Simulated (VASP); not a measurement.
Wanted: the native input for a VASP 6.6.1 run.

```yaml
Task: relaxation of volume and atoms at fixed shape
Functional: PBEsol
Potentials_or_basis: VASP PAW PBE potentials, release 64 (Rb_sv)
Cutoff: 600 eV
k_mesh: 10 × 10 × 10
Occupations: fermi-dirac, width 0.05 eV
Spin: no spin polarisation
Dipole_correction: no
Further_INCAR_settings: ALGO = Normal; EDIFF = 1e-06; IBRION = 2; EDIFFG = -0.02; NSW = 80; ISIF = 8
```

The structure of Rb lies in POSCAR:

```
Rb
1.0
   -2.8025000000      2.8025000000      2.8025000000
    2.8025000000     -2.8025000000      2.8025000000
    2.8025000000      2.8025000000     -2.8025000000
Rb
1
Direct
    0.0000000000      0.0000000000      0.0000000000
```

One way to write it, as run:

INCAR

```
  PREC = Accurate
  ENCUT = 600
  EDIFF = 1E-6
  ISMEAR = -1
  SIGMA = 0.05
  LREAL = False
  LASPH = True
  NELM = 80
  ALGO = Normal
  ISIF = 8
  LWAVE = False
  LCHARG = False
  GGA = PS
  IBRION = 2
  NSW = 80
  EDIFFG = -0.02
```

KPOINTS

```
regular mesh
0
Gamma
  10 10 10
```

Potentials or basis: VASP PAW PBE potentials, release 64 (Rb_sv).

Launch:

```console
$ cat potpaw_PBE.64/Rb_sv/POTCAR > POTCAR
$ mpirun -np 1 vasp_std > vasp.out
```

It gave:

```
Relaxed volume                        : 86.74 Å³/atom
Relaxed cell                          : a = 4.830 Å, b = 4.830 Å, c = 4.830 Å, α = 109.47°, β = 109.47°, γ = 109.47°
Space group after relaxing (to 0.1 Å) : Im-3m (No. 229)
Energy gained by relaxing             : 0.2 meV/atom
Ionic steps                           : 3
Pressure after relaxing               : 0.0 GPa
Band gap on the k mesh                : zero (an odd number of electrons rules out a gap without spin polarisation)
```

Caveat: the PAW data sets were made with another functional, which shifts forces and pressure a little.

It took 37 s on 1 thread of AMD EPYC 9R45 96-Core Processor (Zen 5) (shared host), peak memory 0.23 GiB.
